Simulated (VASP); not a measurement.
# Ag2O (Pn-3m) in VASP: electric field gradients with PBE

Aim: the electric field gradients of Ag2O with PBE.

Program: VASP 6.6.1. These are calculated values, not measurements. Logs are shortened: lines on timing, memory, paths and dates and some standing lists are left out, and cuts for length are marked.

## Step 1: The cell of the first run

The structure is cubic, space group Pn-3m (No. 224). The conventional cell has a = 4.731 Å, b = 4.731 Å, c = 4.731 Å, α = 90.00°, β = 90.00°, γ = 90.00°. Within 2.7 Å of Ag (site symmetry -3m) lie 2 O at 2.05 Å. O (site symmetry -43m) has 4 Ag at 2.05 Å within 2.7 Å.

## Step 2: Electric field gradients, PBE

INCAR reads:

```
PREC = Accurate ; ENCUT = 520
EDIFF = 1E-8 ; ISMEAR = -1
SIGMA = 0.05 ; LREAL = F
LASPH = T ; NELM = 120
ALGO = Normal ; ISIF = 2
LWAVE = F ; LCHARG = F
GGA = PE ; LEFG = T
NBANDS = 37 ; GGA_COMPAT = F
```

KPOINTS reads:

```
Automatic mesh
0
Gamma
  6 6 6
```

POSCAR reads:

```
Ag2O
1.0
    4.7306100000      0.0000000000      0.0000000000
    0.0000000000      4.7306100000      0.0000000000
    0.0000000000      0.0000000000      4.7306100000
Ag O
4 2
Direct
    0.7500000000      0.7500000000      0.7500000000
    0.7500000000      0.2500000000      0.2500000000
    0.2500000000      0.2500000000      0.7500000000
    0.2500000000      0.7500000000      0.2500000000
    0.0000000000      0.0000000000      0.0000000000
    0.5000000000      0.5000000000      0.5000000000
```

Potentials or basis: VASP PAW PBE potentials, release 64 (Ag, O).

Run with:

```
cat potpaw_PBE.64/Ag/POTCAR potpaw_PBE.64/O/POTCAR > POTCAR
mpirun -np 1 vasp_std > vasp.out
```

OUTCAR:

```text
PREC = Accurate
   ENCUT = 520
   EDIFF = 1E-8
   ISMEAR = -1
   LREAL = F
   LASPH = T
   NELM = 120
   ISIF = 2
   GGA = PE

 ion  position               nearest neighbor table
   1  0.750  0.750  0.750-   5 2.05   6 2.05   4 3.35   2 3.35   3 3.35   2 3.35   4 3.35   2 3.35
                             3 3.35   2 3.35   3 3.35   4 3.35   4 3.35   3 3.35
   2  0.750  0.250  0.250-   5 2.05   6 2.05   4 3.35   1 3.35   3 3.35   1 3.35   3 3.35   1 3.35
                             4 3.35   1 3.35   3 3.35   4 3.35   3 3.35   4 3.35
   3  0.250  0.250  0.750-   5 2.05   6 2.05   4 3.35   1 3.35   2 3.35   2 3.35   4 3.35   1 3.35
                             4 3.35   4 3.35   1 3.35   2 3.35   2 3.35   1 3.35
   4  0.250  0.750  0.250-   5 2.05   6 2.05   3 3.35   1 3.35   2 3.35   1 3.35   3 3.35   2 3.35
                             3 3.35   3 3.35   1 3.35   2 3.35   1 3.35   2 3.35
   5  0.000  0.000  0.000-   1 2.05   2 2.05   3 2.05   4 2.05
   6  0.500  0.500  0.500-   1 2.05   2 2.05   3 2.05   4 2.05

  LATTYP: Found a simple cubic cell.
 ALAT       =     4.7306100000

  Lattice vectors:

 A1 = (   4.7306100000,   0.0000000000,   0.0000000000)
 A2 = (   0.0000000000,   4.7306100000,   0.0000000000)
 A3 = (   0.0000000000,   0.0000000000,   4.7306100000)

Analysis of symmetry for initial positions (statically):
=====================================================================
 Subroutine PRICEL returns:
 Original cell was already a primitive cell.

 Routine SETGRP: Setting up the symmetry group for a
 simple cubic supercell.

 Subroutine GETGRP returns: Found 48 space group operations
 (whereof 24 operations were pure point group operations)
 out of a pool of 48 trial point group operations.

The static configuration has the point symmetry T_d .
 The point group associated with its full space group is O_h .

Analysis of symmetry for dynamics (positions and initial velocities):
=====================================================================
 Subroutine PRICEL returns:
 Original cell was already a primitive cell.

 Routine SETGRP: Setting up the symmetry group for a
 simple cubic supercell.

 Subroutine GETGRP returns: Found 48 space group operations
 (whereof 24 operations were pure point group operations)
 out of a pool of 48 trial point group operations.

The dynamic configuration has the point symmetry T_d .
 The point group associated with its full space group is O_h .

 Subroutine INISYM returns: Found 48 space group operations
 (whereof 24 operations are pure point group operations),
 and found     1 'primitive' translations

----------------------------------------------------------------------------------------

                                     Primitive cell

  volume of cell :     105.8648

  direct lattice vectors                    reciprocal lattice vectors
     4.730610000  0.000000000  0.000000000     0.211389229  0.000000000  0.000000000
     0.000000000  4.730610000  0.000000000     0.000000000  0.211389229  0.000000000
     0.000000000  0.000000000  4.730610000     0.000000000  0.000000000  0.211389229

  length of vectors
     4.730610000  4.730610000  4.730610000     0.211389229  0.211389229  0.211389229

  position of ions in fractional coordinates (direct lattice)
     0.750000000  0.750000000  0.750000000
     0.750000000  0.250000000  0.250000000
     0.250000000  0.250000000  0.750000000
     0.250000000  0.750000000  0.250000000
     0.000000000  0.000000000  0.000000000
     0.500000000  0.500000000  0.500000000

  ion indices of the primitive-cell ions
   primitive index   ion index
                 1           1
                 2           2
                 3           3
                 4           4
                 5           5
                 6           6

----------------------------------------------------------------------------------------

[... 60 lines left out ...]
   LSORBIT =      F    spin-orbit coupling
   LASPH  =      T    aspherical Exc in radial PAW
   ENCUT  =  520.0 eV  38.22 Ry    6.18 a.u.   8.80  8.80  8.80*2*pi/ulx,y,z
   NELM   =    120;   NELMIN=  2; NELMDL= -5     # of ELM steps
   EDIFF  = 0.1E-07   stopping-criterion for ELM
   LREAL  =      F    real-space projection
   EDIFFG = 0.1E-06   stopping-criterion for IOM
   NSW    =      0    number of steps for IOM
   IBRION =     -1    ionic relax: 0-MD 1-quasi-New 2-CG
   NFREE  =      0    steps in history (QN), initial steepest desc. (CG)
   ISIF   =      2    stress and relaxation
   ISYM   =      2    0-nonsym 1-usesym 2-fastsym
   POTIM  = 0.5000    time-step for ionic-motion
   TEBEG  =    0.0;   TEEND  =   0.0 temperature during run
   PSTRESS=    0.0 pullay stress
   NELECT =      56.0000    total number of electrons
   NUPDOWN=      -1.0000    fix difference up-down
   EMIN   =  10.00;   EMAX   =-10.00  energy-range for DOS
   EFERMI =   0.00;   METHOD = LEGACY
   ISMEAR =    -1;   SIGMA  =   0.05  broadening in eV -4-tet -1-fermi 0-gaus
   EFERMI_NEDOS =   21; number of points for ismear=-14 and -15
   IALGO  =     38    algorithm
   IMIX   =      4    mixing-type and parameters
     AMIX     =   0.40;   BMIX     =  1.00
     AMIX_MAG =   1.60;   BMIX_MAG =  1.00
  volume/ion in A,a.u.               =      17.64       119.07
  Fermi-wavevector in a.u.,A,eV,Ry     =   1.323997  2.501992 23.850581  1.752968
  Thomas-Fermi vector in A             =   2.453564
   LORBIT       =      0    0 simple, 1 ext, 2 COOP (PROOUT), +10 PAW based schemes
   GGA     = PE    functional components
   LHFCALC =     F    Hartree Fock is set to
   AEXX    =    0.0000 exact exchange contribution
   IVDW    =     0    specifies the selected vdW correction
   LEPSILON=     F    determine dielectric tensor
   LRPA    =     F    only Hartree local field effects (RPA)
 non-spin polarized calculation
  energy-cutoff  :      520.00
  volume of cell :      105.86
 maximum number of plane-waves:      2897
 NGX is ok and might be reduce to    36

 number of electron      56.0000035 magnetization

 Free energy of the ion-electron system (eV)
  ---------------------------------------------------
  ext. energy  EPLUGINS =         0.00000000
  ---------------------------------------------------
  free energy    TOTEN  =       -21.39366481 eV

  energy without entropy =      -21.39182280  energy(sigma->0) =      -21.39274381

 E-fermi :   4.7018     XC(G=0): -10.4965

 val. band max:        4.6334909733   @ k =   0.0000   0.0000   0.0000
 cond. band min:       4.9616384798   @ k =   0.1667   0.0000   0.0000
 fundamental gap:      0.3281475065
 Fermi energy:         4.7018378685

 k-point     1 :       0.0000    0.0000    0.0000
  band No.  band energies     occupation
      1     -14.2405      2.00000
      2     -13.5635      2.00000
      3      -2.2144      2.00000
      4      -2.2144      2.00000
      5      -2.2144      2.00000
      6       0.0033      2.00000
[... 789 lines left out ...]
     36      10.7580      0.00000
     37      17.4435      0.00000

------------------------ aborting loop because EDIFF is reached ----------------------------------------

  FORCE on cell =-STRESS in cart. coord.  units (eV):
  Direction    XX          YY          ZZ          XY          YZ          ZX
  --------------------------------------------------------------------------------------
  -------------------------------------------------------------------------------------
  Total        2.6517777      2.6517777      2.6517777     -0.0000000     -0.0000000     -0.0000000
  in kB       40.1325046     40.1325046     40.1325046     -0.0000000     -0.0000000     -0.0000000
  external PRESSURE =      40.1325046 kB  Pullay stress =       0.0000000 kB

 VOLUME and BASIS-vectors are now :
 -----------------------------------------------------------------------------
  energy-cutoff  :      520.00
  volume of cell :      105.86
      direct lattice vectors                 reciprocal lattice vectors
     4.730610000  0.000000000  0.000000000     0.211389229  0.000000000  0.000000000
     0.000000000  4.730610000  0.000000000     0.000000000  0.211389229  0.000000000
     0.000000000  0.000000000  4.730610000     0.000000000  0.000000000  0.211389229

 POSITION                                       TOTAL-FORCE (eV/Angst)
 -----------------------------------------------------------------------------------
      3.54796      3.54796      3.54796         0.000000      0.000000      0.000000
      3.54796      1.18265      1.18265        -0.000000     -0.000000     -0.000000
      1.18265      1.18265      3.54796        -0.000000      0.000000      0.000000
      1.18265      3.54796      1.18265         0.000000     -0.000000     -0.000000
      0.00000      0.00000      0.00000        -0.000000      0.000000     -0.000000
      2.36531      2.36531      2.36531        -0.000000      0.000000     -0.000000
 -----------------------------------------------------------------------------------
    total drift:                                0.000000     -0.000000      0.000000

  FREE ENERGIE OF THE ION-ELECTRON SYSTEM (eV)
  ---------------------------------------------------
  free  energy   TOTEN  =       -21.3936648118 eV

  energy  without entropy=      -21.3918228043  energy(sigma->0) =      -21.39274381

 Electric field gradients (V/A^2)
---------------------------------------------------------------------
 ion       V_xx      V_yy      V_zz      V_xy      V_xz      V_yz
---------------------------------------------------------------------
   1      -0.000     0.000     0.000   -88.945   -88.945   -88.945
   2      -0.000     0.000     0.000    88.945    88.945   -88.945
   3      -0.000    -0.000     0.000   -88.945    88.945    88.945
   4      -0.000    -0.000     0.000    88.945   -88.945    88.945
   5      -0.000     0.000    -0.000    -0.000     0.000     0.000
   6      -0.000     0.000    -0.000    -0.000    -0.000    -0.000
---------------------------------------------------------------------

 Electric field gradients after diagonalization (V/A^2)
 (convention: |V_zz| > |V_xx| > |V_yy|)
----------------------------------------------------------------------
 ion       V_xx      V_yy      V_zz     asymmetry (V_yy - V_xx)/ V_zz
----------------------------------------------------------------------
   1      88.945    88.945  -177.890       0.000
   2      88.945    88.945  -177.890       0.000
   3      88.945    88.945  -177.890       0.000
   4      88.945    88.945  -177.890       0.000
   5      -0.000     0.000    -0.000      -0.067
   6      -0.000     0.000    -0.000      -0.161
----------------------------------------------------------------------

           NMR quadrupolar parameters

 Cq : quadrupolar parameter    Cq=e*Q*V_zz/h
 eta: asymmetry parameters     (V_yy - V_xx)/ V_zz
 Q  : nuclear electric quadrupole moment in mb (millibarn)
----------------------------------------------------------------------
 ion       Cq(MHz)       eta       Q (mb)
----------------------------------------------------------------------
   1      -0.430       0.000       1.000
   2      -0.430       0.000       1.000
   3      -0.430       0.000       1.000
   4      -0.430       0.000       1.000
   5      -0.000      -0.067       1.000
   6      -0.000      -0.161       1.000
----------------------------------------------------------------------
```

Wall time 72 s (1 thread of Intel Xeon 8259CL, shared host); peak memory 0.23 GiB.

Results:

- Free energy: -21.3937 eV
- Pressure: 4.0 GPa
- Band gap on the k mesh: 0.02 eV
- Largest electric field gradient by atom: Ag -177.9; O -0.0 V/Å²

Levels at points of the mesh, in eV from the valence-band top:
```csv
k point,band 25,band 26,band 27,band 28,band 29,band 30,band 31,band 32
"(0.00, 0.00, 0.00)",-2.64,0.00,0.00,0.00,0.02,2.05,2.05,7.26
"(0.50, 0.00, 0.00)",-1.61,-1.61,-0.47,-0.47,2.08,2.08,4.75,4.75
"(0.50, 0.50, 0.00)",-1.62,-1.62,-0.82,-0.82,2.11,2.11,3.74,3.74
"(0.50, 0.50, 0.50)",-1.75,-0.69,-0.69,-0.69,2.59,2.59,2.59,4.87
```

Electric field gradients, principal values (V/Å²):
| atom | least | middle | greatest (by size) |
| --- | --- | --- | --- |
| 1 Ag | 88.945 | 88.945 | -177.890 |
| 2 Ag | 88.945 | 88.945 | -177.890 |
| 3 Ag | 88.945 | 88.945 | -177.890 |
| 4 Ag | 88.945 | 88.945 | -177.890 |
| 5 O | 0.000 | 0.000 | 0.000 |
| 6 O | 0.000 | 0.000 | 0.000 |

Caveat: the cell stands under pressure; the smearing spreads over this small gap; semilocal functionals underestimate gaps, and a narrow one can read as zero; without QUAD_EFG the Cq values of the log hold for a quadrupole moment of 1 mb, not for the nuclei.

The gap in the log of VASP goes by the Fermi energy; the results here count the filled bands.